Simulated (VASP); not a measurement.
# LiY2Ge2 (P6/mmm) in VASP: relaxation of cell and atoms with PBE

Aim: the relaxation of cell and atoms of LiY2Ge2 with PBE.

All numbers are computed with VASP 6.6.1; they aren't measurements. Logs are shortened: lines on timing, memory, paths and dates and some standing lists are left out, and cuts for length are marked.

### 1 The cell of the first run

Symmetry: P6/mmm, No. 191, hexagonal system. Conventional cell: a = 4.433 Å, b = 4.433 Å, c = 6.301 Å, α = 90.00°, β = 90.00°, γ = 120.00°. Within 2.9 Å of Li (site symmetry 6/mmm) lie 2 Ge at 2.21 Å and 6 Y at 2.56 Å. Y (site symmetry -6m2) has 3 Y at 2.56 Å and 3 Li at 2.56 Å and 6 Ge at 3.38 Å within 3.4 Å. Within 2.5 Å of Ge (site symmetry 6mm) lie 1 Ge at 1.88 Å and 1 Li at 2.21 Å.

The cell was generated, and may not be a known phase.

### 2 Relaxation of cell and atoms, PBE

The input, INCAR:

```
PREC = Accurate ; ENCUT = 600
EDIFF = 1E-7 ; ISMEAR = 0
SIGMA = 0.1 ; LREAL = F
LASPH = T ; NELM = 100
ALGO = Normal ; ISIF = 3
LWAVE = F ; LCHARG = F
GGA = PE ; IBRION = 2
NSW = 90 ; EDIFFG = -0.04
```

The input, KPOINTS:

```
Automatic mesh
0
Gamma
  6 6 4
```

The input, POSCAR:

```
LiY2Ge2
1.0
    4.4331456900      0.0000000000      0.0000000000
   -2.2165728500      3.8392167900      0.0000000000
    0.0000000000      0.0000000000      6.3007437600
Li Y Ge
1 2 2
Direct
    0.0000000000      0.0000000000      0.5000000000
    0.3333333300      0.6666666700      0.5000000000
    0.6666666700      0.3333333300      0.5000000000
    0.0000000000      0.0000000000      0.1493310100
    0.0000000000      0.0000000000      0.8506689900
```

Potentials or basis: VASP PAW PBE potentials, release 64 (Li_sv, Y_sv, Ge_d).

The run is started by

```
> cat potpaw_PBE.64/Li_sv/POTCAR potpaw_PBE.64/Y_sv/POTCAR potpaw_PBE.64/Ge_d/POTCAR > POTCAR
> mpirun -np 1 vasp_std > vasp.out
```

OUTCAR:

```text
PREC = Accurate
   ENCUT = 600
   EDIFF = 1E-7
   ISMEAR = 0
   LREAL = F
   LASPH = T
   NELM = 100
   ISIF = 3
   GGA = PE
   IBRION = 2
   NSW = 90
   EDIFFG = -0.04

 ion  position               nearest neighbor table
   1  0.000  0.000  0.500-   4 2.21   5 2.21   2 2.56   3 2.56   3 2.56   2 2.56   3 2.56   2 2.56

   2  0.333  0.667  0.500-   3 2.56   1 2.56   3 2.56   1 2.56   1 2.56   3 2.56   4 3.38   5 3.38
                             5 3.38   4 3.38   5 3.38   4 3.38
   3  0.667  0.333  0.500-   2 2.56   1 2.56   2 2.56   1 2.56   1 2.56   2 2.56   4 3.38   5 3.38
                             4 3.38   5 3.38   4 3.38   5 3.38
   4  0.000  0.000  0.149-   5 1.88   1 2.21   3 3.38   2 3.38   3 3.38   2 3.38   3 3.38   2 3.38

   5  0.000  0.000  0.851-   4 1.88   1 2.21   3 3.38   2 3.38   3 3.38   2 3.38   3 3.38   2 3.38

  LATTYP: Found a hexagonal cell.
 ALAT       =     4.4331456900
 C/A-ratio  =     1.4212805535

  Lattice vectors:

 A1 = (   4.4331456900,   0.0000000000,   0.0000000000)
 A2 = (  -2.2165728500,   3.8392167900,   0.0000000000)
 A3 = (   0.0000000000,   0.0000000000,   6.3007437600)

Analysis of symmetry for initial positions (statically):
=====================================================================
 Subroutine PRICEL returns:
 Original cell was already a primitive cell.

 Routine SETGRP: Setting up the symmetry group for a
 hexagonal supercell.

 Subroutine GETGRP returns: Found 24 space group operations
 (whereof 24 operations were pure point group operations)
 out of a pool of 24 trial point group operations.

The static configuration has the point symmetry D_6h.

Analysis of symmetry for dynamics (positions and initial velocities):
=====================================================================
 Subroutine PRICEL returns:
 Original cell was already a primitive cell.

 Routine SETGRP: Setting up the symmetry group for a
 hexagonal supercell.

 Subroutine GETGRP returns: Found 24 space group operations
 (whereof 24 operations were pure point group operations)
 out of a pool of 24 trial point group operations.

The dynamic configuration has the point symmetry D_6h.

 Subroutine INISYM returns: Found 24 space group operations
 (whereof 24 operations are pure point group operations),
 and found     1 'primitive' translations

----------------------------------------------------------------------------------------

                                     Primitive cell

  volume of cell :     107.2374

  direct lattice vectors                    reciprocal lattice vectors
     4.433145690  0.000000000  0.000000000     0.225573457  0.130234896  0.000000000
    -2.216572850  3.839216790  0.000000000     0.000000000  0.260469792  0.000000000
     0.000000000  0.000000000  6.300743760     0.000000000  0.000000000  0.158711422

  length of vectors
     4.433145690  4.433145696  6.300743760     0.260469793  0.260469792  0.158711422

  position of ions in fractional coordinates (direct lattice)
     0.000000000  0.000000000  0.500000000
     0.333333330  0.666666670  0.500000000
     0.666666670  0.333333330  0.500000000
     0.000000000  0.000000000  0.149331010
     0.000000000  0.000000000  0.850668990

  ion indices of the primitive-cell ions
   primitive index   ion index
                 1           1
                 2           2
                 3           3
                 4           4
                 5           5

----------------------------------------------------------------------------------------

 KPOINTS: Automatic mesh

Automatic generation of k-mesh.
 Grid dimensions read from file:
 generate k-points for:    6    6    4

 Generating k-lattice:

  Cartesian coordinates                     Fractional coordinates (reciprocal lattice)
     0.037595576  0.021705816  0.000000000     0.166666667  0.000000000  0.000000000
     0.000000000  0.043411632  0.000000000     0.000000000  0.166666667  0.000000000
     0.000000000  0.000000000  0.039677855     0.000000000  0.000000000  0.250000000

  Length of vectors
     0.043411632  0.043411632  0.039677855

  Shift w.r.t. Gamma in fractional coordinates (k-lattice)
     0.000000000  0.000000000  0.000000000

 Subroutine IBZKPT returns following result:
 ===========================================

 Found     21 irreducible k-points:

 Following reciprocal coordinates:
            Coordinates               Weight
  0.000000  0.000000  0.000000      1.000000
  0.166667  0.000000  0.000000      6.000000
  0.333333  0.000000  0.000000      6.000000
  0.500000  0.000000  0.000000      3.000000
  0.166667  0.166667  0.000000      6.000000
  0.333333  0.166667  0.000000     12.000000
[... 13 lines left out ...]
  0.333333  0.166667  0.500000     12.000000
  0.333333  0.333333  0.500000      2.000000
   k-points           NKPTS =     21   k-points in BZ     NKDIM =     21   number of bands    NBANDS=     31
   number of dos      NEDOS =    301   number of ions     NIONS =      5
   total plane-waves  NPLWV =  64800
   dimension x,y,z NGX =    36 NGY =   36 NGZ =   50
   dimension x,y,z NGXF=    72 NGYF=   72 NGZF=  100
   ions per type =               1   2   2
   NGX,Y,Z   is equivalent  to a cutoff of  13.50, 13.50, 13.19 a.u.
   NGXF,Y,Z  is equivalent  to a cutoff of  27.00, 27.00, 26.39 a.u.
 SYSTEM =  unknown system
   PREC   = accura    normal or accurate (medium, high low for compatibility)
   ISTART =      0    job   : 0-new  1-cont  2-samecut
   ICHARG =      2    charge: 1-file 2-atom 10-const
   ISPIN  =      1    spin polarized calculation?
   LNONCOLLINEAR =      F non collinear calculations
   LSORBIT =      F    spin-orbit coupling
   LASPH  =      T    aspherical Exc in radial PAW
   ENCUT  =  600.0 eV  44.10 Ry    6.64 a.u.   8.85  8.85 12.58*2*pi/ulx,y,z
   NELM   =    100;   NELMIN=  2; NELMDL= -5     # of ELM steps
   EDIFF  = 0.1E-06   stopping-criterion for ELM
   LREAL  =      F    real-space projection
   EDIFFG = -.4E-01   stopping-criterion for IOM
   NSW    =     90    number of steps for IOM
   IBRION =      2    ionic relax: 0-MD 1-quasi-New 2-CG
   NFREE  =      1    steps in history (QN), initial steepest desc. (CG)
   ISIF   =      3    stress and relaxation
   ISYM   =      2    0-nonsym 1-usesym 2-fastsym
   POTIM  = 0.5000    time-step for ionic-motion
   TEBEG  =    0.0;   TEEND  =   0.0 temperature during run
   PSTRESS=    0.0 pullay stress
   NELECT =      53.0000    total number of electrons
   NUPDOWN=      -1.0000    fix difference up-down
   EMIN   =  10.00;   EMAX   =-10.00  energy-range for DOS
   EFERMI =   0.00;   METHOD = LEGACY
   ISMEAR =     0;   SIGMA  =   0.10  broadening in eV -4-tet -1-fermi 0-gaus
   EFERMI_NEDOS =   21; number of points for ismear=-14 and -15
   IALGO  =     38    algorithm
   IMIX   =      4    mixing-type and parameters
     AMIX     =   0.40;   BMIX     =  1.00
     AMIX_MAG =   1.60;   BMIX_MAG =  1.00
  volume/ion in A,a.u.               =      21.45       144.73
  Fermi-wavevector in a.u.,A,eV,Ry     =   1.294349  2.445964 22.794366  1.675339
  Thomas-Fermi vector in A             =   2.425937
   LORBIT       =      0    0 simple, 1 ext, 2 COOP (PROOUT), +10 PAW based schemes
   GGA     = PE    functional components
   LHFCALC =     F    Hartree Fock is set to
   AEXX    =    0.0000 exact exchange contribution
   IVDW    =     0    specifies the selected vdW correction
   LEPSILON=     F    determine dielectric tensor
   LRPA    =     F    only Hartree local field effects (RPA)
 conjugate gradient relaxation of ions
 non-spin polarized calculation
 Gauss-broadening in eV      SIGMA  =   0.10
  energy-cutoff  :      600.00
  volume of cell :      107.24
 maximum number of plane-waves:      3631
 NGX is ok and might be reduce to    36

--------------------------------------- Ionic step        1  -------------------------------------------

 number of electron      52.9999997 magnetization

 Free energy of the ion-electron system (eV)
  ---------------------------------------------------
  ext. energy  EPLUGINS =         0.00000000
  ---------------------------------------------------
  free energy    TOTEN  =       -16.25824414 eV

  energy without entropy =      -16.23916869  energy(sigma->0) =      -16.24870642

 E-fermi :   3.9102     XC(G=0):  -9.8184

 val. band max:        3.8943313997   @ k =   0.1667   0.1667   0.2500
 cond. band min:       3.9149519666   @ k =   0.1667   0.0000   0.2500
 fundamental gap:      0.0206205669
 Fermi energy:         3.9102469673

 k-point     1 :       0.0000    0.0000    0.0000
  band No.  band energies     occupation
      1     -41.7197      2.00000
      2     -38.9377      2.00000
      3     -37.7993      2.00000
      4     -21.4715      2.00000
      5     -20.9209      2.00000
      6     -20.9209      2.00000
[... 813 lines left out ...]
  FREE ENERGIE OF THE ION-ELECTRON SYSTEM (eV)
  ---------------------------------------------------
  free  energy   TOTEN  =       -18.9905845209 eV

  energy  without entropy=      -18.9717786200  energy(sigma->0) =      -18.98118157

[... ionic steps 4 to 10 ...]

--------------------------------------- Ionic step       11  -------------------------------------------

 number of electron      52.9999980 magnetization

------------------------ aborting loop because EDIFF is reached ----------------------------------------

  FORCE on cell =-STRESS in cart. coord.  units (eV):
  Direction    XX          YY          ZZ          XY          YZ          ZX
  --------------------------------------------------------------------------------------
  -------------------------------------------------------------------------------------
  Total       -0.2166939     -0.2166939     -0.4477079      0.0000000      0.0000000      0.0000000
  in kB       -2.2746464     -2.2746464     -4.6996107      0.0000000      0.0000000      0.0000000
  external PRESSURE =      -3.0829678 kB  Pullay stress =       0.0000000 kB
[... 63 lines left out ...]
  energy  without entropy=      -20.7839407361  energy(sigma->0) =      -20.79530859

--------------------------------------- Ionic step       13  -------------------------------------------

 number of electron      52.9999980 magnetization

 Free energy of the ion-electron system (eV)
  ---------------------------------------------------
  ext. energy  EPLUGINS =         0.00000000
  ---------------------------------------------------
  free energy    TOTEN  =       -20.80806796 eV

  energy without entropy =      -20.78551897  energy(sigma->0) =      -20.79679346

 E-fermi :   2.0351     XC(G=0):  -8.3763

 val. band max:        2.0165458082   @ k =   0.3333   0.1667   0.2500
 cond. band min:       2.0389743727   @ k =   0.1667   0.1667   0.5000
 fundamental gap:      0.0224285645
 Fermi energy:         2.0350839796

 k-point     1 :       0.0000    0.0000    0.0000
  band No.  band energies     occupation
      1     -43.3675      2.00000
      2     -41.1474      2.00000
      3     -40.8860      2.00000
      4     -22.3397      2.00000
      5     -22.2139      2.00000
      6     -22.2139      2.00000
[... 735 lines left out ...]
  FREE ENERGIE OF THE ION-ELECTRON SYSTEM (eV)
  ---------------------------------------------------
  free  energy   TOTEN  =       -20.8080679595 eV

  energy  without entropy=      -20.7855189668  energy(sigma->0) =      -20.79679346

 reached required accuracy - stopping structural energy minimisation
```

Wall time 12 min (1 thread of Intel Xeon Platinum 8488C (Sapphire Rapids), shared host); peak memory 0.36 GiB.

Results:

```
Free energy                           : -20.8081 eV
Relaxed volume                        : 30.25 Å³/atom
Relaxed cell                          : a = 5.166 Å, b = 5.166 Å, c = 6.544 Å, α = 90.00°, β = 90.00°, γ = 120.00°
Space group after relaxing (to 0.1 Å) : P6/mmm (No. 191)
Energy gained by relaxing             : 910.0 meV/atom
Ionic steps                           : 13
Pressure after relaxing               : 0.0 GPa
Largest force after relaxing          : 0.009 eV/Å
Band gap on the k mesh                : zero (an odd number of electrons rules out a gap without spin polarisation)
```

Forces on the atoms (eV/Å):
```
Li   0.000  0.000  0.000
Y    0.000  0.000  0.000
Y    0.000  0.000  0.000
Ge   0.000  0.000 -0.009
Ge   0.000  0.000  0.009
```

Step by step:
| step | energy change (eV) | largest force (eV/Å) | pressure (GPa) | volume (Å³) |
| --- | --- | --- | --- | --- |
| 1 | 0.0000 | 14.2406 | 24.81 | 107.24 |
| 2 | -2.1843 | 4.6671 | 3.41 | 167.41 |
| 3 | -2.7323 | 3.7630 | 3.60 | 158.18 |
| 4 | -3.0215 | 3.2456 | 3.82 | 152.14 |
| 5 | -3.5461 | 1.6035 | 5.97 | 130.87 |
| 6 | -4.2897 | 1.3389 | 0.11 | 151.16 |
| 7 | -4.3332 | 1.3010 | -1.45 | 160.38 |
| 8 | -4.3352 | 1.3039 | -1.18 | 158.55 |
| 9 | -4.5030 | 0.6854 | -0.80 | 155.00 |
| 10 | -4.5463 | 0.2598 | -0.14 | 152.01 |
| 11 | -4.5483 | 0.0132 | -0.31 | 152.63 |
| 12 | -4.5484 | 0.0612 | -0.27 | 152.50 |
| 13 | -4.5498 | 0.0086 | -0.04 | 151.27 |

Final structure:
```
CELL_PARAMETERS angstrom
5.16639 0.00000 0.00000
-2.58320 4.47423 0.00000
0.00000 0.00000 6.54387
ATOMIC_POSITIONS crystal
Li 0.00000 0.00000 0.50000
Y 0.33333 0.66667 0.50000
Y 0.66667 0.33333 0.50000
Ge 0.00000 0.00000 0.18294
Ge 0.00000 0.00000 0.81706
```

Caveat: the cutoff is under 1.25 times the usual one of these potentials, so pressure, stress and relaxed cells hold a basis-set (Pulay) error; the volume moved by over 15 % at a fixed basis, so the end points are rough.

The gap in the log of VASP goes by the Fermi energy; the results here count the filled bands.